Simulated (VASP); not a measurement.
# Al15ZnN15 (a cell with a defect) in VASP: further runs

Al15ZnN15 (a cell with a defect) is run at these levels: PBE; tasks: single point.

Program: VASP 6.6.1. These are calculated values, not measurements. Logs are shortened: lines on timing, memory, paths and dates and some standing lists are left out, and cuts for length are marked.

**1. The cell of the first run**

The cell holds a defect, 31 atoms: a = 6.260 Å, b = 6.260 Å, c = 10.035 Å, α = 90.00°, β = 90.00°, γ = 120.00°.

**2. Single point, PBE**

The input, INCAR:

```
SYSTEM = Al15ZnN15
  PREC = Accurate
  ENCUT = 520
  EDIFF = 1E-6
  ISMEAR = -1
  SIGMA = 0.01
  LREAL = Auto
  LASPH = .True.
  NELM = 120
  ALGO = Normal
  ISIF = 2
  LWAVE = .False.
  LCHARG = .False.
  GGA = PE
  NBANDS = 87
  GGA_COMPAT = .False.
```

The input, KPOINTS:

```
regular mesh
0
Gamma
  1 1 1
  0 0 0
```

The input, POSCAR:

```
Al15ZnN15
1.0
    6.2595139102      0.0000000601      0.0000000000
   -3.1297570100      5.4208980298      0.0000000000
    0.0000000000      0.0000000000     10.0348065900
Al Zn N
15 1 15
Direct
    0.3292389782      0.1694312346      0.2303223840
    0.3338164689      0.1648279519      0.7523863514
    0.1644987780      0.3341691603      0.9913791191
    0.3333734595      0.6677727856      0.2474513664
    0.1643085478      0.8246964395      0.5014682990
    0.3345270857      0.6654476777      0.7502710821
    0.1653233607      0.8312065347      0.9978215302
    0.8309074747      0.1653023352      0.2474581385
    0.6739757767      0.3343464816      0.5014660285
    0.8332176229      0.1641321215      0.7502670583
    0.6674630605      0.3333374540      0.9978199121
    0.8313694521      0.6672991121      0.2484433617
    0.6646483039      0.8340358198      0.4982588850
    0.8326938457      0.6659478577      0.7477840633
    0.6660459474      0.8326321500      0.9988103197
    0.1799627198      0.3187382894      0.4997774012
    0.1631146893      0.3355610489      0.1859931664
    0.3343865107      0.1642846599      0.9466729628
    0.1678039586      0.3308653960      0.7143446541
    0.3410425493      0.6810964626      0.4368956238
    0.1640472912      0.8345184779      0.1913148663
    0.3338344159      0.6697004262      0.9435363619
    0.1679190486      0.8330571612      0.6922038285
    0.8176130882      0.1576510638      0.4369024311
    0.6641527480      0.3346132317      0.1913118571
    0.8289764242      0.1648391189      0.9435301415
    0.6655837335      0.3307195635      0.6922076317
    0.8323013251      0.6663539245      0.4424497008
    0.6667347052      0.8319489016      0.1903633889
    0.8335400063      0.6651198948      0.9406885015
    0.6664212922      0.8322362403      0.6916220798
```

Potentials or basis: VASP PAW PBE potentials, release 64 (Al, Zn, N).

Launch:

```bash
cat potpaw_PBE.64/Al/POTCAR potpaw_PBE.64/Zn/POTCAR potpaw_PBE.64/N/POTCAR > POTCAR
mpirun -np 1 vasp_gam > vasp.out
```

OUTCAR:

```text
SYSTEM = Al15ZnN15
   PREC = Accurate
   ENCUT = 520
   EDIFF = 1E-6
   ISMEAR = -1
   LREAL = Auto
   LASPH = .True.
   NELM = 120
   ISIF = 2
   GGA = PE

 ion  position               nearest neighbor table
   1  0.329  0.169  0.230-  17 1.86  21 1.86  25 1.86   7 2.97  11 2.97   3 2.99   8 3.11   4 3.11
                            12 3.14  12 3.14  16 3.15   4 3.16   8 3.16   9 3.30   5 3.30
   2  0.334  0.165  0.752-  19 1.84  27 1.90  23 1.90  18 1.95   3 3.02  16 3.03   7 3.06  11 3.06
                             5 3.12   9 3.12   6 3.13  10 3.13  14 3.13  14 3.13  10 3.13   6 3.13
   3  0.164  0.334  0.991-  26 1.88  22 1.88  18 1.90  17 1.95   1 2.99   6 3.01  10 3.01   2 3.02
                            11 3.11   7 3.11  15 3.13  15 3.13   4 3.14   8 3.14   7 3.15  11 3.15
   4  0.333  0.668  0.247-  29 1.90  20 1.90  17 1.90  21 1.91  15 3.08   7 3.08  13 3.09   5 3.10
                             1 3.11   8 3.11  12 3.12  12 3.14   3 3.14   8 3.15   1 3.16  16 3.16
   5  0.164  0.825  0.501-  20 1.86  28 1.90  23 1.91  16 3.04  14 3.06   9 3.07   6 3.07   4 3.10
                            13 3.10  12 3.12   2 3.12  13 3.16   9 3.19   1 3.30
   6  0.335  0.665  0.750-  19 1.85  31 1.89  23 1.90  22 1.94   3 3.01   5 3.07  15 3.07   7 3.08
                            13 3.10  14 3.12  10 3.12   2 3.13   2 3.13  10 3.14  16 3.14  14 3.14
   7  0.165  0.831  0.998-  22 1.87  18 1.88  30 1.89  21 1.94   1 2.97   2 3.06   6 3.08   4 3.08
                            14 3.09  12 3.10   3 3.11  11 3.12  15 3.13  15 3.13  11 3.14   3 3.15
   8  0.831  0.165  0.247-  29 1.90  24 1.90  17 1.90  25 1.91  15 3.08  11 3.08  13 3.09   9 3.10
                             1 3.11   4 3.11  12 3.12  12 3.14   3 3.14   4 3.15   1 3.16  16 3.16
   9  0.674  0.334  0.501-  24 1.86  28 1.90  27 1.91  16 3.04  14 3.06   5 3.07  10 3.07   8 3.10
                            13 3.10  12 3.12   2 3.12  13 3.16   5 3.19   1 3.30
  10  0.833  0.164  0.750-  19 1.85  31 1.89  27 1.90  26 1.94   3 3.01   9 3.07  15 3.07  11 3.08
                            13 3.10  14 3.12   6 3.12   2 3.13   2 3.13   6 3.14  16 3.14  14 3.14
  11  0.667  0.333  0.998-  26 1.87  18 1.88  30 1.89  25 1.94   1 2.97   2 3.06  10 3.08   8 3.08
                            14 3.09  12 3.10   3 3.11   7 3.12  15 3.13  15 3.13   7 3.14   3 3.15
  12  0.831  0.667  0.248-  29 1.88  21 1.89  25 1.89  28 1.95  15 3.08  13 3.09   7 3.10  11 3.10
                             5 3.12   9 3.12   4 3.12   8 3.12   1 3.14   1 3.14   8 3.14   4 3.14
  13  0.665  0.834  0.498-  20 1.86  24 1.86  28 1.90  31 1.94  12 3.09   8 3.09   4 3.09  14 3.10
                            10 3.10   6 3.10   9 3.10   5 3.10  16 3.13  16 3.13   5 3.16   9 3.16
  14  0.833  0.666  0.748-  31 1.89  23 1.90  27 1.90  30 1.94   9 3.06   5 3.06  11 3.09   7 3.09
                            13 3.10  15 3.10   6 3.12  10 3.12   2 3.13   2 3.13  10 3.14   6 3.14
  15  0.666  0.833  0.999-  26 1.88  22 1.88  30 1.91  29 1.92  10 3.07   6 3.07   4 3.08   8 3.08
                            12 3.08  14 3.10   7 3.13  11 3.13  11 3.13   7 3.13   3 3.13   3 3.13
  16  0.180  0.319  0.500-  24 2.07  20 2.07  19 2.16   2 3.03   9 3.04   5 3.04  13 3.13  13 3.13
                             6 3.14  10 3.14   1 3.15   4 3.16   8 3.16
  17  0.163  0.336  0.186-   1 1.86   8 1.90   4 1.90   3 1.95
  18  0.334  0.164  0.947-  11 1.88   7 1.88   3 1.90   2 1.95
  19  0.168  0.331  0.714-   2 1.84   6 1.85  10 1.85  16 2.16
  20  0.341  0.681  0.437-   5 1.86  13 1.86   4 1.90  16 2.07
  21  0.164  0.835  0.191-   1 1.86  12 1.89   4 1.91   7 1.94
  22  0.334  0.670  0.944-   7 1.87   3 1.88  15 1.88   6 1.94
  23  0.168  0.833  0.692-   2 1.90  14 1.90   6 1.90   5 1.91
  24  0.818  0.158  0.437-   9 1.86  13 1.86   8 1.90  16 2.07
  25  0.664  0.335  0.191-   1 1.86  12 1.89   8 1.91  11 1.94
  26  0.829  0.165  0.944-  11 1.87   3 1.88  15 1.88  10 1.94
  27  0.666  0.331  0.692-   2 1.90  14 1.90  10 1.90   9 1.91
  28  0.832  0.666  0.442-   9 1.90   5 1.90  13 1.90  12 1.95
  29  0.667  0.832  0.190-  12 1.88   8 1.90   4 1.90  15 1.92
  30  0.834  0.665  0.941-  11 1.89   7 1.89  15 1.91  14 1.94
  31  0.666  0.832  0.692-  14 1.89  10 1.89   6 1.89  13 1.94

  LATTYP: Found a hexagonal cell.
 ALAT       =     6.2595139102
 C/A-ratio  =     1.6031287308

  Lattice vectors:

 A1 = (   6.2595139102,   0.0000000601,   0.0000000000)
 A2 = (  -3.1297570100,   5.4208980298,   0.0000000000)
 A3 = (   0.0000000000,   0.0000000000,  10.0348065900)

Analysis of symmetry for initial positions (statically):
=====================================================================
 Subroutine PRICEL returns:
 Original cell was already a primitive cell.

 Routine SETGRP: Setting up the symmetry group for a
 hexagonal supercell.

 Subroutine GETGRP returns: Found  1 space group operations
 (whereof  1 operations were pure point group operations)
 out of a pool of 24 trial point group operations.

The static configuration has the point symmetry C_1 .

Analysis of symmetry for dynamics (positions and initial velocities):
[... 106 lines left out ...]
 Generating k-lattice:

  Cartesian coordinates                     Fractional coordinates (reciprocal lattice)
     0.159756813  0.092235641  0.000000000     1.000000000 -0.000000000  0.000000000
    -0.000000002  0.184471279  0.000000000     0.000000000  1.000000000  0.000000000
     0.000000000  0.000000000  0.099653141     0.000000000  0.000000000  1.000000000

  Length of vectors
     0.184471279  0.184471279  0.099653141

  Shift w.r.t. Gamma in fractional coordinates (k-lattice)
     0.000000000  0.000000000  0.000000000

 Subroutine IBZKPT returns following result:
 ===========================================

 Found      1 irreducible k-points:

 Following reciprocal coordinates:
            Coordinates               Weight
  0.000000  0.000000  0.000000      1.000000
   k-points           NKPTS =      1   k-points in BZ     NKDIM =      1   number of bands    NBANDS=     87
   number of dos      NEDOS =    301   number of ions     NIONS =     31
   total plane-waves  NPLWV = 184320
   dimension x,y,z NGX =    48 NGY =   48 NGZ =   80
   dimension x,y,z NGXF=    96 NGYF=   96 NGZF=  160
   ions per type =              15   1  15
   NGX,Y,Z   is equivalent  to a cutoff of  12.75, 12.75, 13.25 a.u.
   NGXF,Y,Z  is equivalent  to a cutoff of  25.50, 25.50, 26.51 a.u.
 SYSTEM =  Al15ZnN15
   PREC   = accura    normal or accurate (medium, high low for compatibility)
   ISTART =      0    job   : 0-new  1-cont  2-samecut
   ICHARG =      2    charge: 1-file 2-atom 10-const
   ISPIN  =      1    spin polarized calculation?
   LNONCOLLINEAR =      F non collinear calculations
   LSORBIT =      F    spin-orbit coupling
   LASPH  =      T    aspherical Exc in radial PAW
   ENCUT  =  520.0 eV  38.22 Ry    6.18 a.u.  11.64 11.64 18.66*2*pi/ulx,y,z
   NELM   =    120;   NELMIN=  2; NELMDL= -5     # of ELM steps
   EDIFF  = 0.1E-05   stopping-criterion for ELM
   LREAL  =      T    real-space projection
   EDIFFG = 0.1E-04   stopping-criterion for IOM
   NSW    =      0    number of steps for IOM
   IBRION =     -1    ionic relax: 0-MD 1-quasi-New 2-CG
   NFREE  =      0    steps in history (QN), initial steepest desc. (CG)
   ISIF   =      2    stress and relaxation
   ISYM   =      2    0-nonsym 1-usesym 2-fastsym
   POTIM  = 0.5000    time-step for ionic-motion
   TEBEG  =    0.0;   TEEND  =   0.0 temperature during run
   PSTRESS=    0.0 pullay stress
   NELECT =     132.0000    total number of electrons
   NUPDOWN=      -1.0000    fix difference up-down
   EMIN   =  10.00;   EMAX   =-10.00  energy-range for DOS
   EFERMI =   0.00;   METHOD = LEGACY
   ISMEAR =    -1;   SIGMA  =   0.01  broadening in eV -4-tet -1-fermi 0-gaus
   EFERMI_NEDOS =   21; number of points for ismear=-14 and -15
   IALGO  =     38    algorithm
   IMIX   =      4    mixing-type and parameters
     AMIX     =   0.40;   BMIX     =  1.00
     AMIX_MAG =   1.60;   BMIX_MAG =  1.00
  volume/ion in A,a.u.               =      10.98        74.12
  Fermi-wavevector in a.u.,A,eV,Ry     =   1.193693  2.255752 19.386971  1.424902
  Thomas-Fermi vector in A             =   2.329701
   LORBIT       =      0    0 simple, 1 ext, 2 COOP (PROOUT), +10 PAW based schemes
   GGA     = PE    functional components
   LHFCALC =     F    Hartree Fock is set to
   AEXX    =    0.0000 exact exchange contribution
   IVDW    =     0    specifies the selected vdW correction
   LEPSILON=     F    determine dielectric tensor
   LRPA    =     F    only Hartree local field effects (RPA)
 non-spin polarized calculation
  energy-cutoff  :      520.00
  volume of cell :      340.50
 maximum number of plane-waves:      4582
 NGX is ok and might be reduce to    48
   NGX = 23   NGY = 23   NGZ = 37

 number of electron     132.0000014 magnetization

 Free energy of the ion-electron system (eV)
  ---------------------------------------------------
  ext. energy  EPLUGINS =         0.00000000
  ---------------------------------------------------
  free energy    TOTEN  =      -214.18295120 eV

  energy without entropy =     -214.18295120  energy(sigma->0) =     -214.18295120

 E-fermi :   6.1393     XC(G=0): -10.7361

 val. band max:        5.8823012364   @ k =   0.0000   0.0000   0.0000
 cond. band min:       9.5516918886   @ k =   0.0000   0.0000   0.0000
 fundamental gap:      3.6693906522
 Fermi energy:         6.1393250246

 k-point     1 :       0.0000    0.0000    0.0000
  band No.  band energies     occupation
      1      -9.3306      2.00000
      2      -8.5243      2.00000
      3      -8.3374      2.00000
      4      -7.4716      2.00000
      5      -7.4303      2.00000
      6      -7.3936      2.00000
[... 70 lines left out ...]
     77      11.5891      0.00000
     78      11.6885      0.00000
 [bands above 78 left out]

------------------------ aborting loop because EDIFF is reached ----------------------------------------

  FORCE on cell =-STRESS in cart. coord.  units (eV):
  Direction    XX          YY          ZZ          XY          YZ          ZX
  --------------------------------------------------------------------------------------
  -------------------------------------------------------------------------------------
  Total        9.6854403     11.3329249    -12.2291487      1.4305197     -0.7104422      1.2269985
  in kB       45.5731551     53.3251075    -57.5421323      6.7310618     -3.3428622      5.7734279
  external PRESSURE =      13.7853767 kB  Pullay stress =       0.0000000 kB

 VOLUME and BASIS-vectors are now :
 -----------------------------------------------------------------------------
  energy-cutoff  :      520.00
  volume of cell :      340.50
      direct lattice vectors                 reciprocal lattice vectors
     6.259513910  0.000000060  0.000000000     0.159756813  0.092235641  0.000000000
    -3.129757010  5.420898030  0.000000000    -0.000000002  0.184471279  0.000000000
     0.000000000  0.000000000 10.034806590     0.000000000  0.000000000  0.099653141

 POSITION                                       TOTAL-FORCE (eV/Angst)
 -----------------------------------------------------------------------------------
      1.53060      0.91847      2.31124        -0.001398     -0.001575     -0.013142
      1.57366      0.89352      7.55005        -0.001671      0.000834      0.006098
     -0.01619      1.81150      9.94830         0.001562     -0.001761      0.004469
     -0.00321      3.61993      2.48313        -0.000723     -0.002044      0.001397
     -1.55261      4.47060      5.03214        -0.014602     -0.007521     -0.001585
      0.01129      3.60732      7.52883         0.001648     -0.011356     -0.012108
[... 23 lines left out ...]
      3.13589      3.60555      9.43963        -0.003906      0.002510     -0.002001
      1.56678      4.51147      6.94029        -0.000944      0.001231      0.008925
 -----------------------------------------------------------------------------------
    total drift:                               -0.012562      0.000623      0.023483

  FREE ENERGIE OF THE ION-ELECTRON SYSTEM (eV)
  ---------------------------------------------------
  free  energy   TOTEN  =      -214.1829511953 eV

  energy  without entropy=     -214.1829511953  energy(sigma->0) =     -214.18295120
```

Wall time 54 s (1 thread of AMD EPYC 7R43 (Zen 3), shared host); peak memory 0.37 GiB.

What came out:

```
Free energy            : -214.1830 eV
Pressure               : 1.4 GPa
Largest force          : 0.036 eV/Å
Band gap on the k mesh : 3.67 eV
```

Forces in eV/Å, atoms in the order of the input:
```
Al  -0.001 -0.002 -0.013
Al  -0.002  0.001  0.006
Al   0.002 -0.002  0.004
Al  -0.001 -0.002  0.001
Al  -0.015 -0.008 -0.002
Al   0.002 -0.011 -0.012
Al   0.002 -0.002  0.005
Al   0.002  0.001 -0.001
Al   0.000  0.017  0.001
Al   0.011  0.006 -0.011
Al   0.001 -0.001  0.007
Al  -0.003  0.001 -0.005
Al   0.001  0.000 -0.009
Al  -0.004  0.005 -0.010
Al  -0.003  0.000  0.008
Zn   0.013 -0.007  0.019
N   -0.010  0.006  0.006
N   -0.002  0.000 -0.007
N    0.003 -0.002  0.035
N    0.019  0.026 -0.015
N    0.000 -0.006 -0.004
N    0.004  0.002 -0.003
N    0.005  0.006  0.011
N   -0.013 -0.030 -0.015
N    0.005  0.004 -0.003
N    0.001 -0.005 -0.003
N   -0.002 -0.007  0.010
N   -0.008  0.005 -0.005
N   -0.002  0.001 -0.003
N   -0.004  0.003 -0.002
N   -0.001  0.001  0.009
```

Stress tensor (GPa, compression positive):
```
 4.56  0.67  0.58
 0.67  5.33 -0.33
 0.58 -0.33 -5.75
```

Caveat: the k points lie up to 1.16 Å⁻¹ apart, too coarse for converged energies, forces and pressures.

(Part 1 of 2 ends here.)
